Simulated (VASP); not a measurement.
# Al32H (a cell with a defect) in VASP: further runs

Runs on Al32H (a cell with a defect). Level: LDA. Tasks: single point.

Program: VASP 6.6.1. These are calculated values, not measurements. Logs are shortened: lines on timing, memory, paths and dates and some standing lists are left out, and cuts for length are marked.

## (1) The cell of the first run

The cell holds a defect, 33 atoms: a = 8.100 Å, b = 8.100 Å, c = 8.100 Å, α = 90.00°, β = 90.00°, γ = 90.00°.

## (2) Single point, LDA

The input, INCAR:

```
SYSTEM = Al32H
PREC = Accurate
ENCUT = 520
EDIFF = 1E-6
ISMEAR = 0
SIGMA = 0.15
LREAL = Auto
LASPH = .TRUE.
NELM = 60
ALGO = Normal
ISIF = 2
LWAVE = .FALSE.
LCHARG = .FALSE.
GGA = CA
NBANDS = 70
```

The input, KPOINTS:

```
regular mesh
0
G
  3 3 3
  0 0 0
```

The input, POSCAR:

```
Al32H
1.0
    8.1000000000      0.0000000000      0.0000000000
    0.0000000000      8.1000000000      0.0000000000
    0.0000000000      0.0000000000      8.1000000000
Al H
32 1
Direct
    0.4967909877     -0.0014532099     -0.0005333333
    0.7482356790      0.2447638272     -0.0027756790
    0.7478081481     -0.0006038272      0.2504597531
   -0.0012118519     -0.0014628395     -0.0004591358
    0.2487197531      0.2484770370     -0.0010890123
    0.4991139506      0.4988732099     -0.0011919753
    0.7478470370      0.7476102469     -0.0013974074
    0.2450492593      0.0008258025      0.2500316049
    0.4976141975      0.2493970370      0.2492393827
    0.7547004938      0.4824390123      0.2434493827
    0.4991282716     -0.0007371605      0.4991703704
    0.7490103704      0.2494911111      0.5005677778
    0.7482454321      0.0009562963      0.7533200000
   -0.0012085185      0.4965554321     -0.0005474074
    0.2450132099      0.7479966667     -0.0027495062
    0.0010982716      0.2447982716      0.2500250617
    0.2496425926      0.4973883951      0.2492366667
    0.4827283951      0.7544576543      0.2434858025
   -0.0012119753     -0.0014434568      0.5014230864
    0.2478964198      0.2476680247      0.5003771605
    0.4948728395      0.4946471605      0.5033369136
    0.7548180247      0.7546128395      0.5159996296
    0.2487087654     -0.0009287654      0.7495386420
    0.4979132099      0.2476782716      0.7503674074
    0.7489886420      0.4973900000      0.7486166667
   -0.0003746914      0.7475677778      0.2504623457
   -0.0005006173      0.4988951852      0.4991630864
    0.2497238272      0.7487843210      0.5005724691
   -0.0006979012      0.2484738272      0.7495303704
    0.2479133333      0.4976771605      0.7503602469
    0.4976097531      0.7487606173      0.7486304938
    0.0012007407      0.7480143210      0.7533204938
    0.6837037037      0.6834013580      0.3150904938
```

Potentials or basis: VASP PAW LDA potentials, release 64 (Al, H).

The run is started by

```console
$ cat potpaw_LDA.64/Al/POTCAR potpaw_LDA.64/H/POTCAR > POTCAR
$ mpirun -np 1 vasp_std > vasp.out
```

OUTCAR:

```text
SYSTEM = Al32H
   PREC = Accurate
   ENCUT = 520
   EDIFF = 1E-6
   ISMEAR = 0
   LREAL = Auto
   LASPH = .TRUE.
   NELM = 60
   ISIF = 2
   GGA = CA

 ion  position               nearest neighbor table
   1  0.497  0.999  0.999-  18 2.80  13 2.85   2 2.85   5 2.85  23 2.85  24 2.85  31 2.87   9 2.87
                             7 2.88   3 2.88   8 2.88  15 2.88
   2  0.748  0.245  0.997-  10 2.77  13 2.79   4 2.85  24 2.85   1 2.85   3 2.86  29 2.86  25 2.87
                            14 2.88   9 2.88   6 2.88  16 2.90
   3  0.748  0.999  0.250-  11 2.85   2 2.86  16 2.86   9 2.86  12 2.86   4 2.87  19 2.87   1 2.88
                             7 2.88  26 2.88  18 2.92  22 2.93
   4  0.999  0.999  1.000-  32 2.85  16 2.85   8 2.85  13 2.85  15 2.85   2 2.85   5 2.86  23 2.86
                            29 2.86   7 2.87  26 2.87   3 2.87
   5  0.249  0.248  0.999-  24 2.85  30 2.85   1 2.85  14 2.85  16 2.86  23 2.86  29 2.86   8 2.86
                             9 2.86  17 2.86   4 2.86   6 2.87
   6  0.499  0.499  0.999-   7 2.85  24 2.86  30 2.86  17 2.86   9 2.86  31 2.86  25 2.86   5 2.87
                            10 2.87  18 2.87  15 2.88   2 2.88
   7  0.748  0.748  0.999-   6 2.85  13 2.86  32 2.86  25 2.86  31 2.86   4 2.87   1 2.88  14 2.88
                            26 2.88   3 2.88  18 2.92  10 2.92
   8  0.245  0.001  0.250-  18 2.77  16 2.79   4 2.85  20 2.85  19 2.85  26 2.86   5 2.86   9 2.87
                             1 2.88  28 2.88  11 2.88  15 2.90
   9  0.498  0.249  0.249-  10 2.81  17 2.84   5 2.86  21 2.86   6 2.86  11 2.86   3 2.86   1 2.87
[... 32 lines left out ...]
                            24 2.87   2 2.87  31 2.88  32 2.88
  26  1.000  0.748  0.250-  27 2.85  15 2.86   8 2.86  17 2.86  28 2.86   4 2.87  19 2.87  14 2.88
                             7 2.88   3 2.88  10 2.92  22 2.93
  27  0.999  0.499  0.499-  26 2.85  30 2.86  20 2.86  12 2.86  25 2.86  17 2.86  28 2.86  29 2.87
                            22 2.87  10 2.87  16 2.88  32 2.88
  28  0.250  0.749  0.501-  18 2.81  31 2.84  23 2.86  21 2.86  11 2.86  27 2.86  26 2.86  19 2.87
                            30 2.87  32 2.87   8 2.88  17 2.88
  29  0.999  0.248  0.750-  20 2.85  30 2.85  14 2.85  19 2.85  13 2.86   5 2.86   2 2.86  23 2.86
                            25 2.86  12 2.86   4 2.86  27 2.87
  30  0.248  0.498  0.750-  21 2.83  32 2.85  15 2.85   5 2.85  29 2.85  14 2.85  27 2.86   6 2.86
                            20 2.86  24 2.86  31 2.87  28 2.87
  31  0.498  0.749  0.749-  22 2.81  28 2.84  23 2.86  21 2.86  11 2.86   6 2.86   7 2.86   1 2.87
                            30 2.87  15 2.87  25 2.88  13 2.88
  32  0.001  0.748  0.753-  22 2.77  15 2.79   4 2.85  30 2.85  14 2.85  23 2.86   7 2.86  28 2.87
                            19 2.88  25 2.88  27 2.88  13 2.90
  33  0.684  0.683  0.315-  22 1.82  10 1.82  18 1.82

  LATTYP: Found a simple cubic cell.
 ALAT       =     8.1000000000

  Lattice vectors:

 A1 = (   8.1000000000,   0.0000000000,   0.0000000000)
 A2 = (   0.0000000000,   8.1000000000,   0.0000000000)
 A3 = (   0.0000000000,   0.0000000000,   8.1000000000)

Analysis of symmetry for initial positions (statically):
=====================================================================
 Subroutine PRICEL returns:
 Original cell was already a primitive cell.

 Routine SETGRP: Setting up the symmetry group for a
 simple cubic supercell.

 Subroutine GETGRP returns: Found  1 space group operations
 (whereof  1 operations were pure point group operations)
 out of a pool of 48 trial point group operations.

The static configuration has the point symmetry C_1 .

Analysis of symmetry for dynamics (positions and initial velocities):
=====================================================================
 Subroutine PRICEL returns:
 Original cell was already a primitive cell.

 Routine SETGRP: Setting up the symmetry group for a
 simple cubic supercell.

 Subroutine GETGRP returns: Found  1 space group operations
 (whereof  1 operations were pure point group operations)
 out of a pool of 48 trial point group operations.

The dynamic configuration has the point symmetry C_1 .

 Subroutine INISYM returns: Found  1 space group operations
 (whereof  1 operations are pure point group operations),
 and found     1 'primitive' translations

----------------------------------------------------------------------------------------

                                     Primitive cell

  volume of cell :     531.4410

  direct lattice vectors                    reciprocal lattice vectors
     8.100000000  0.000000000  0.000000000     0.123456790  0.000000000  0.000000000
     0.000000000  8.100000000  0.000000000     0.000000000  0.123456790  0.000000000
     0.000000000  0.000000000  8.100000000     0.000000000  0.000000000  0.123456790

  length of vectors
     8.100000000  8.100000000  8.100000000     0.123456790  0.123456790  0.123456790

  position of ions in fractional coordinates (direct lattice)
     0.496790988  0.998546790  0.999466667
     0.748235679  0.244763827  0.997224321
     0.747808148  0.999396173  0.250459753
     0.998788148  0.998537160  0.999540864
     0.248719753  0.248477037  0.998910988
     0.499113951  0.498873210  0.998808025
[... 25 lines left out ...]
     0.001200741  0.748014321  0.753320494
     0.683703704  0.683401358  0.315090494

  ion indices of the primitive-cell ions
   primitive index   ion index
                 1           1
                 2           2
                 3           3
                 4           4
                 5           5
                 6           6
[... 25 lines left out ...]
                32          32
                33          33

----------------------------------------------------------------------------------------

 KPOINTS: regular mesh

Automatic generation of k-mesh.
 Grid dimensions read from file:
 generate k-points for:    3    3    3

 Generating k-lattice:

  Cartesian coordinates                     Fractional coordinates (reciprocal lattice)
     0.041152263  0.000000000  0.000000000     0.333333333  0.000000000  0.000000000
     0.000000000  0.041152263  0.000000000     0.000000000  0.333333333  0.000000000
     0.000000000  0.000000000  0.041152263     0.000000000  0.000000000  0.333333333

  Length of vectors
     0.041152263  0.041152263  0.041152263

  Shift w.r.t. Gamma in fractional coordinates (k-lattice)
     0.000000000  0.000000000  0.000000000

 Subroutine IBZKPT returns following result:
 ===========================================

 Found     14 irreducible k-points:

 Following reciprocal coordinates:
            Coordinates               Weight
  0.000000  0.000000  0.000000      1.000000
  0.333333  0.000000  0.000000      2.000000
  0.000000  0.333333  0.000000      2.000000
  0.000000  0.000000  0.333333      2.000000
  0.333333  0.333333  0.000000      2.000000
  0.000000  0.333333  0.333333      2.000000
  0.333333  0.000000  0.333333      2.000000
 -0.333333  0.333333  0.000000      2.000000
 -0.333333  0.000000  0.333333      2.000000
  0.000000 -0.333333  0.333333      2.000000
  0.333333  0.333333  0.333333      2.000000
 -0.333333  0.333333  0.333333      2.000000
 -0.333333 -0.333333  0.333333      2.000000
  0.333333 -0.333333  0.333333      2.000000
   k-points           NKPTS =     14   k-points in BZ     NKDIM =     14   number of bands    NBANDS=     70
   number of dos      NEDOS =    301   number of ions     NIONS =     33
   total plane-waves  NPLWV = 216000
   dimension x,y,z NGX =    60 NGY =   60 NGZ =   60
   dimension x,y,z NGXF=   120 NGYF=  120 NGZF=  120
   ions per type =              32   1
   NGX,Y,Z   is equivalent  to a cutoff of  12.31, 12.31, 12.31 a.u.
   NGXF,Y,Z  is equivalent  to a cutoff of  24.63, 24.63, 24.63 a.u.
 SYSTEM =  Al32H
   PREC   = accura    normal or accurate (medium, high low for compatibility)
   ISTART =      0    job   : 0-new  1-cont  2-samecut
   ICHARG =      2    charge: 1-file 2-atom 10-const
   ISPIN  =      1    spin polarized calculation?
   LNONCOLLINEAR =      F non collinear calculations
   LSORBIT =      F    spin-orbit coupling
   LASPH  =      T    aspherical Exc in radial PAW
   ENCUT  =  520.0 eV  38.22 Ry    6.18 a.u.  15.06 15.06 15.06*2*pi/ulx,y,z
   NELM   =     60;   NELMIN=  2; NELMDL= -5     # of ELM steps
   EDIFF  = 0.1E-05   stopping-criterion for ELM
   LREAL  =      T    real-space projection
   EDIFFG = 0.1E-04   stopping-criterion for IOM
   NSW    =      0    number of steps for IOM
   IBRION =     -1    ionic relax: 0-MD 1-quasi-New 2-CG
   NFREE  =      0    steps in history (QN), initial steepest desc. (CG)
   ISIF   =      2    stress and relaxation
   ISYM   =      2    0-nonsym 1-usesym 2-fastsym
   POTIM  = 0.5000    time-step for ionic-motion
   TEBEG  =    0.0;   TEEND  =   0.0 temperature during run
   PSTRESS=    0.0 pullay stress
   NELECT =      97.0000    total number of electrons
   NUPDOWN=      -1.0000    fix difference up-down
   EMIN   =  10.00;   EMAX   =-10.00  energy-range for DOS
   EFERMI =   0.00;   METHOD = LEGACY
   ISMEAR =     0;   SIGMA  =   0.15  broadening in eV -4-tet -1-fermi 0-gaus
   EFERMI_NEDOS =   21; number of points for ismear=-14 and -15
   IALGO  =     38    algorithm
   IMIX   =      4    mixing-type and parameters
     AMIX     =   0.40;   BMIX     =  1.00
     AMIX_MAG =   1.60;   BMIX_MAG =  1.00
  volume/ion in A,a.u.               =      16.10       108.68
  Fermi-wavevector in a.u.,A,eV,Ry     =   0.928639  1.754874 11.733269  0.862371
  Thomas-Fermi vector in A             =   2.054837
   LORBIT       =      0    0 simple, 1 ext, 2 COOP (PROOUT), +10 PAW based schemes
   GGA     = CA    functional components
   LHFCALC =     F    Hartree Fock is set to
   AEXX    =    0.0000 exact exchange contribution
   IVDW    =     0    specifies the selected vdW correction
   LEPSILON=     F    determine dielectric tensor
   LRPA    =     F    only Hartree local field effects (RPA)
 non-spin polarized calculation
 Gauss-broadening in eV      SIGMA  =   0.15
  energy-cutoff  :      520.00
  volume of cell :      531.44
 maximum number of plane-waves:     14358
   NGX = 31   NGY = 31   NGZ = 31

 number of electron      96.9999998 magnetization

 Free energy of the ion-electron system (eV)
  ---------------------------------------------------
  ext. energy  EPLUGINS =         0.00000000
  ---------------------------------------------------
  free energy    TOTEN  =      -137.54514575 eV

  energy without entropy =     -137.46220437  energy(sigma->0) =     -137.50367506

 E-fermi :   7.6416     XC(G=0): -10.3414

 val. band max:        7.6298632315   @ k =   0.0000   0.0000   0.0000
 cond. band min:       7.6725088974   @ k =   0.3333   0.0000   0.0000
 fundamental gap:      0.0426456658
 Fermi energy:         7.6415784910

 k-point     1 :       0.0000    0.0000    0.0000
  band No.  band energies     occupation
      1      -3.4278      2.00000
      2      -1.6811      2.00000
      3      -1.1336      2.00000
      4      -1.1333      2.00000
      5      -1.0870      2.00000
      6      -1.0869      2.00000
[... 871 lines left out ...]
     59       9.5289      0.00000
     60       9.5424      0.00000
 [bands above 60 left out]

------------------------ aborting loop because EDIFF is reached ----------------------------------------

  FORCE on cell =-STRESS in cart. coord.  units (eV):
  Direction    XX          YY          ZZ          XY          YZ          ZX
  --------------------------------------------------------------------------------------
  -------------------------------------------------------------------------------------
  Total       -9.2026615     -9.1979618     -9.1865910     -0.4864896      0.5146393      0.5121379
  in kB      -27.7439935    -27.7298249    -27.6955443     -1.4666586      1.5515240      1.5439826
  external PRESSURE =     -27.7231209 kB  Pullay stress =       0.0000000 kB

 VOLUME and BASIS-vectors are now :
 -----------------------------------------------------------------------------
  energy-cutoff  :      520.00
  volume of cell :      531.44
      direct lattice vectors                 reciprocal lattice vectors
     8.100000000  0.000000000  0.000000000     0.123456790  0.000000000  0.000000000
     0.000000000  8.100000000  0.000000000     0.000000000  0.123456790  0.000000000
     0.000000000  0.000000000  8.100000000     0.000000000  0.000000000  0.123456790

 POSITION                                       TOTAL-FORCE (eV/Angst)
 -----------------------------------------------------------------------------------
      4.02401      8.08823      8.09568         0.000849      0.001210     -0.001904
      6.06071      1.98259      8.07752         0.000086     -0.001852     -0.002760
      6.05725      8.09511      2.02872         0.002840     -0.003481     -0.000412
      8.09018      8.08815      8.09628         0.002357      0.002889     -0.000633
      2.01463      2.01266      8.09118         0.000913      0.001682      0.001526
      4.04282      4.04087      8.09035         0.000717      0.001743      0.001304
[... 25 lines left out ...]
      0.00973      6.05892      6.10190        -0.000888     -0.000261     -0.000034
      5.53800      5.53555      2.55223        -0.030461     -0.030428      0.026617
 -----------------------------------------------------------------------------------
    total drift:                                0.040275      0.048929      0.009041

  FREE ENERGIE OF THE ION-ELECTRON SYSTEM (eV)
  ---------------------------------------------------
  free  energy   TOTEN  =      -137.5451457499 eV

  energy  without entropy=     -137.4622043694  energy(sigma->0) =     -137.50367506
```

It took 10 min on 1 thread of Intel Xeon Platinum 8259CL at 2.50GHz (Skylake/Cascade Lake), shared host; peak memory 0.57 GiB.

What came out:

| Property | Result |
| --- | --- |
| Free energy | -137.5451 eV |
| Pressure | -2.8 GPa |
| Largest force | 0.051 eV/Å |
| Band gap on the k mesh | zero (an odd number of electrons rules out a gap without spin polarisation) |

Forces in eV/Å, atoms in the order of the input:
```
Al   0.001  0.001 -0.002
Al   0.000 -0.002 -0.003
Al   0.003 -0.003  0.000
Al   0.002  0.003 -0.001
Al   0.001  0.002  0.002
Al   0.001  0.002  0.001
Al   0.001  0.000  0.004
Al  -0.001  0.001  0.000
Al   0.003  0.002  0.001
Al   0.003 -0.002 -0.003
Al   0.002  0.001  0.001
Al   0.002  0.002 -0.002
Al   0.000 -0.001  0.000
Al   0.001  0.001 -0.002
Al  -0.001 -0.001 -0.002
Al   0.002 -0.003  0.000
Al   0.002  0.002  0.001
Al  -0.002  0.002 -0.004
Al   0.003  0.003 -0.002
Al   0.001  0.000 -0.003
Al   0.000 -0.001 -0.002
Al   0.003  0.002 -0.002
Al   0.004  0.001  0.000
Al   0.002  0.000 -0.001
Al   0.000  0.002 -0.002
Al  -0.004  0.002  0.000
Al   0.000  0.003  0.001
Al   0.001  0.002 -0.002
Al   0.000  0.004  0.000
Al   0.000  0.002  0.000
Al   0.002  0.000 -0.002
Al  -0.001  0.000  0.000
H   -0.030 -0.030  0.027
```

Stress tensor (GPa, compression positive):
```
-2.77 -0.15  0.15
-0.15 -2.77  0.16
 0.15  0.16 -2.77
```

[end of part 1 of 2]

The gap in the log of VASP goes by the Fermi energy; the results here count the filled bands.